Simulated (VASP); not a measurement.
# Ti3N in VASP: a series of runs

Runs on Ti3N. Level: PBE. Tasks: single point.

Everything below comes from runs of VASP 6.6.1. Logs are shortened: lines on timing, memory, paths and dates and some standing lists are left out, and cuts for length are marked.

## (1) The cell of the first run

The cell holds a slab with vacuum, 8 atoms: a = 4.604 Å, b = 4.604 Å, c = 22.497 Å, α = 90.00°, β = 90.00°, γ = 120.00°.

## (2) Single point, PBE

INCAR

```
PREC = Accurate
ENCUT = 520
EDIFF = 1E-6
ISMEAR = 0
SIGMA = 0.1
LREAL = F
LASPH = T
NELM = 120
ALGO = Normal
ISIF = 2
LWAVE = F
LCHARG = F
LDIPOL = T
IDIPOL = 3
DIPOL = 0.5 0.5 0.322
GGA = PE
NBANDS = 51
GGA_COMPAT = F
NELMDL = -8
```

KPOINTS

```
Automatic mesh
0
Gamma
  6 6 1
```

POSCAR

```
Ti3N
1.0
    4.6037402192      0.0000000000      0.0000000000
   -2.3018701096      3.9869559822      0.0000000000
    0.0000000000      0.0000000000     22.4968207719
Ti N
6 2
Direct
    0.6666666667      0.3333333333      0.1778029012
    0.3333333333      0.6666666667      0.2195747829
    0.0000000000      0.0000000000      0.2613466647
    0.6666666667      0.3333333333      0.2980472807
    0.3333333333      0.6666666667      0.3304570075
    0.0000000000      0.0000000000      0.3776898460
   -0.1725627278      0.1725627278      0.4559231225
    0.1725627278     -0.1725627278      0.4559231225
```

Potentials or basis: VASP PAW PBE potentials, release 64 (Ti_sv, N).

Command:

```
$ cat potpaw_PBE.64/Ti_sv/POTCAR potpaw_PBE.64/N/POTCAR > POTCAR
$ mpirun -np 1 vasp_std > vasp.out
```

OUTCAR:

```text
PREC = Accurate
   ENCUT = 520
   EDIFF = 1E-6
   ISMEAR = 0
   LREAL = F
   LASPH = T
   NELM = 120
   ISIF = 2
   GGA = PE
   NELMDL = -8

 ion  position               nearest neighbor table
   1  0.667  0.333  0.178-   4 2.71   2 2.82   2 2.82   2 2.82
   2  0.333  0.667  0.220-   5 2.49   1 2.82   1 2.82   3 2.82   1 2.82   3 2.82   3 2.82
   3  0.000  0.000  0.261-   6 2.62   4 2.78   4 2.78   4 2.78   2 2.82   2 2.82   2 2.82
   4  0.667  0.333  0.298-   1 2.71   5 2.76   5 2.76   5 2.76   3 2.78   3 2.78   3 2.78
   5  0.333  0.667  0.330-   2 2.49   4 2.76   4 2.76   4 2.76   6 2.86   6 2.86   6 2.86
   6  0.000  0.000  0.378-   7 2.23   8 2.23   3 2.62   5 2.86   5 2.86   5 2.86
   7  0.827  0.173  0.456-   6 2.23
   8  0.173  0.827  0.456-   6 2.23

  LATTYP: Found a hexagonal cell.
 ALAT       =     4.6037402192
 C/A-ratio  =     4.8866399277

  Lattice vectors:

 A1 = (   4.6037402192,   0.0000000000,   0.0000000000)
 A2 = (  -2.3018701096,   3.9869559822,   0.0000000000)
 A3 = (   0.0000000000,   0.0000000000,  22.4968207719)

Analysis of symmetry for initial positions (statically):
=====================================================================
 Subroutine PRICEL returns:
 Original cell was already a primitive cell.

 Routine SETGRP: Setting up the symmetry group for a
 hexagonal supercell.

 Subroutine GETGRP returns: Found  2 space group operations
 (whereof  2 operations were pure point group operations)
 out of a pool of 24 trial point group operations.

The static configuration has the point symmetry C_1h.

Analysis of symmetry for dynamics (positions and initial velocities):
=====================================================================
 Subroutine PRICEL returns:
 Original cell was already a primitive cell.

 Routine SETGRP: Setting up the symmetry group for a
 hexagonal supercell.

 Subroutine GETGRP returns: Found  2 space group operations
 (whereof  2 operations were pure point group operations)
 out of a pool of 24 trial point group operations.

The dynamic configuration has the point symmetry C_1h.

 Subroutine INISYM returns: Found  2 space group operations
 (whereof  2 operations are pure point group operations),
 and found     1 'primitive' translations

----------------------------------------------------------------------------------------

[... 101 lines left out ...]
   TEBEG  =    0.0;   TEEND  =   0.0 temperature during run
   PSTRESS=    0.0 pullay stress
   NELECT =      82.0000    total number of electrons
   NUPDOWN=      -1.0000    fix difference up-down
   EMIN   =  10.00;   EMAX   =-10.00  energy-range for DOS
   EFERMI =   0.00;   METHOD = LEGACY
   ISMEAR =     0;   SIGMA  =   0.10  broadening in eV -4-tet -1-fermi 0-gaus
   EFERMI_NEDOS =   21; number of points for ismear=-14 and -15
   IALGO  =     38    algorithm
   IMIX   =      4    mixing-type and parameters
     AMIX     =   0.40;   BMIX     =  1.00
     AMIX_MAG =   1.60;   BMIX_MAG =  1.00
  volume/ion in A,a.u.               =      51.62       348.32
  Fermi-wavevector in a.u.,A,eV,Ry     =   0.955113  1.804903 12.411803  0.912242
  Thomas-Fermi vector in A             =   2.083922
   LORBIT       =      0    0 simple, 1 ext, 2 COOP (PROOUT), +10 PAW based schemes
   GGA     = PE    functional components
   LHFCALC =     F    Hartree Fock is set to
   AEXX    =    0.0000 exact exchange contribution
   IVDW    =     0    specifies the selected vdW correction
   LEPSILON=     F    determine dielectric tensor
   LRPA    =     F    only Hartree local field effects (RPA)
 non-spin polarized calculation
 Gauss-broadening in eV      SIGMA  =   0.10
  energy-cutoff  :      520.00
  volume of cell :      412.93
 maximum number of plane-waves:     11163
 NGX is ok and might be reduce to    36
   NGX = 17   NGY = 17   NGZ = 83

 number of electron      81.9999980 magnetization

 dipolmoment           0.000000      0.000000      0.440278 electrons x Angstroem

 Free energy of the ion-electron system (eV)
  ---------------------------------------------------
  ext. energy  EPLUGINS =         0.00000000
  ---------------------------------------------------
  free energy    TOTEN  =       -51.77180050 eV

  energy without entropy =      -51.69647745  energy(sigma->0) =      -51.73413897

 E-fermi :  -1.7259     XC(G=0):  -4.3576

 val. band max:       -1.7325310371   @ k =   0.0000   0.0000   0.0000
 cond. band min:      -1.7232392044   @ k =  -0.1667   0.1667   0.0000
 fundamental gap:      0.0092918326
 Fermi energy:        -1.7258766811

 k-point     1 :       0.0000    0.0000    0.0000
  band No.  band energies     occupation
      1     -58.8306      2.00000
      2     -58.5867      2.00000
      3     -58.2796      2.00000
      4     -58.1723      2.00000
      5     -58.1333      2.00000
      6     -58.0194      2.00000
[... 691 lines left out ...]
     50      -0.4304      0.00000
     51      -0.3788      0.00000

------------------------ aborting loop because EDIFF is reached ----------------------------------------

 vacuum level on the upper side and lower side of the slab       (xc-potential included)         1.950        -2.284

  FORCE on cell =-STRESS in cart. coord.  units (eV):
  Direction    XX          YY          ZZ          XY          YZ          ZX
  --------------------------------------------------------------------------------------
  -------------------------------------------------------------------------------------
  Total       -6.5481459     -5.7659604    -10.7217078      0.6773925     -0.5182648      0.8976606
  in kB      -25.4071255    -22.3722076    -41.6007492      2.6283160     -2.0108927      3.4829667
  external PRESSURE =     -29.7933608 kB  Pullay stress =       0.0000000 kB

 VOLUME and BASIS-vectors are now :
 -----------------------------------------------------------------------------
  energy-cutoff  :      520.00
  volume of cell :      412.93
      direct lattice vectors                 reciprocal lattice vectors
     4.603740219  0.000000000  0.000000000     0.217214689  0.125408959  0.000000000
    -2.301870110  3.986955982  0.000000000     0.000000000  0.250817918  0.000000000
     0.000000000  0.000000000 22.496820772     0.000000000  0.000000000  0.044450725

 POSITION                                       TOTAL-FORCE (eV/Angst)
 -----------------------------------------------------------------------------------
      2.30187      1.32899      4.00000         0.055713     -0.032166     -0.014200
     -0.00000      2.65797      4.93973        -0.117056      0.067582      0.679824
      0.00000      0.00000      5.87947         0.045405     -0.026215     -0.974383
      2.30187      1.32899      6.70512        -0.101309      0.058491     -0.785136
     -0.00000      2.65797      7.43423        -0.165726      0.095682      1.445766
      0.00000      0.00000      8.49682         0.002837     -0.001638      5.770183
      3.41209      0.68800     10.25682         0.634698     -0.366443     -3.121389
     -1.11022      3.29896     10.25682        -0.354564      0.204707     -3.000665
 -----------------------------------------------------------------------------------
    total drift:                                0.000002     -0.000001      0.000941

  FREE ENERGIE OF THE ION-ELECTRON SYSTEM (eV)
  ---------------------------------------------------
  free  energy   TOTEN  =       -51.7718004982 eV

  energy  without entropy=      -51.6964774451  energy(sigma->0) =      -51.73413897

 vacuum level on the upper side and lower side of the slab         5.874         1.536
```

OSZICAR:

```text
N       E                     dE             d eps       ncg     rms          rms(c)
DAV:   1     0.950781181720E+03    0.95078E+03   -0.43235E+04  1630   0.152E+03
DAV:   2     0.844397506053E+02   -0.86634E+03   -0.84532E+03  1461   0.475E+02
DAV:   3    -0.389283096889E+02   -0.12337E+03   -0.11785E+03  2116   0.154E+02
DAV:   4    -0.631785356180E+02   -0.24250E+02   -0.23635E+02  2068   0.584E+01
[... 30 lines left out ...]
DAV:  35    -0.517717931717E+02   -0.65492E-05   -0.73860E-07   892   0.421E-03    0.260E-03
DAV:  36    -0.517717958146E+02   -0.26429E-05   -0.36422E-07   862   0.252E-03    0.120E-03
DAV:  37    -0.517717980137E+02   -0.21991E-05   -0.20333E-07   827   0.221E-03    0.549E-04
DAV:  38    -0.517718000842E+02   -0.20705E-05   -0.21875E-07   851   0.166E-03    0.230E-04
DAV:  39    -0.517718004982E+02   -0.41398E-06   -0.94078E-08   771   0.155E-03
   1 F= -.51771800E+02 E0= -.51734139E+02  d E =-.753231E-01
```

stdout:

```text
POSCAR found type information on POSCAR TiN
 POSCAR found :  2 types and       8 ions
 scaLAPACK will be used
 LDA part: xc-table for (Slater+PW92), standard interpolation
 POSCAR, INCAR and KPOINTS ok, starting setup
 FFT: planning ... GRIDC
 FFT: planning ... GRID_SOFT
 FFT: planning ... GRID
 WAVECAR not read
 entering main loop
```

It took 21 min on 1 thread of Oxide Virtual Turin-like, shared host; peak memory 0.54 GiB.

What came out:

| Quantity | Value |
| --- | --- |
| Free energy | -51.7718 eV |
| Largest force | 5.770 eV/Å |
| Band gap on the k mesh | zero (bands 41 and 42 overlap by 0.18 eV) |

Forces on the atoms (eV/Å):
```
Ti   0.056 -0.032 -0.014
Ti  -0.117  0.068  0.680
Ti   0.045 -0.026 -0.974
Ti  -0.101  0.058 -0.785
Ti  -0.166  0.096  1.446
Ti   0.003 -0.002  5.770
N    0.635 -0.366 -3.121
N   -0.355  0.205 -3.001
```

## (3) Single point, PBE

INCAR

```
PREC = Accurate ; ENCUT = 520
EDIFF = 1E-6 ; ISMEAR = 0
SIGMA = 0.1 ; LREAL = F
LASPH = T ; NELM = 120
ALGO = Normal ; ISIF = 2
LWAVE = F ; LCHARG = F
LDIPOL = T ; IDIPOL = 3
DIPOL = 0.5 0.5 0.331 ; GGA = PE
NBANDS = 51 ; GGA_COMPAT = F
NELMDL = -8
```

KPOINTS is that of step 2.

POSCAR: that of step 2 with these lines changed.

```diff
@@ -14,3 +14,3 @@
     0.0000000000      0.0000000000      0.3776898460
-   -0.1725627278      0.1725627278      0.4559231225
-    0.1725627278     -0.1725627278      0.4559231225
+   -0.0689749275      0.0689749275      0.4932617317
+    0.0689749275     -0.0689749275      0.4932617317
```

Potentials or basis: VASP PAW PBE potentials, release 64 (Ti_sv, N).

Command:

```
$ cat potpaw_PBE.64/Ti_sv/POTCAR potpaw_PBE.64/N/POTCAR > POTCAR
$ mpirun -np 1 vasp_std > vasp.out
```

Run time: 19 min. Hardware: 1 thread of Oxide Virtual Turin-like, shared host; peak memory 0.55 GiB.

The run converged. Its results:

| Quantity | Value |
| --- | --- |
| Free energy | -58.4590 eV |
| Largest force | 4.335 eV/Å |
| Band gap on the k mesh | zero (bands 41 and 42 overlap by 0.32 eV) |

Forces in eV/Å, atoms in the order of the input:
```
Ti   0.012 -0.007  0.113
Ti  -0.016  0.009  0.445
Ti   0.016 -0.009 -0.729
Ti  -0.012  0.007 -0.062
Ti  -0.046  0.026 -0.010
Ti   0.000  0.000  0.356
N   -3.709  2.141 -0.112
N    3.754 -2.168 -0.001
```

Levels at points of the mesh, in eV from the Fermi level:
```
           k point  band 37  band 38  band 39  band 40  band 41  band 42  band 43  band 44  band 45  band 46
(0.00, 0.00, 0.00)    -0.64    -0.45    -0.45    -0.17    -0.15    -0.14     0.03     0.04     0.56     0.87
(0.50, 0.00, 0.00)    -0.66    -0.38    -0.30    -0.26    -0.11     0.04     0.10     0.41     0.57     0.77
(0.50, 0.50, 0.00)    -0.64    -0.43    -0.37    -0.26    -0.13     0.01     0.04     0.40     0.51     0.77
```

Caveat: the standard files for N, O and F lose accuracy on very short bonds.

The gap in the log of VASP goes by the Fermi energy; the results here count the filled bands.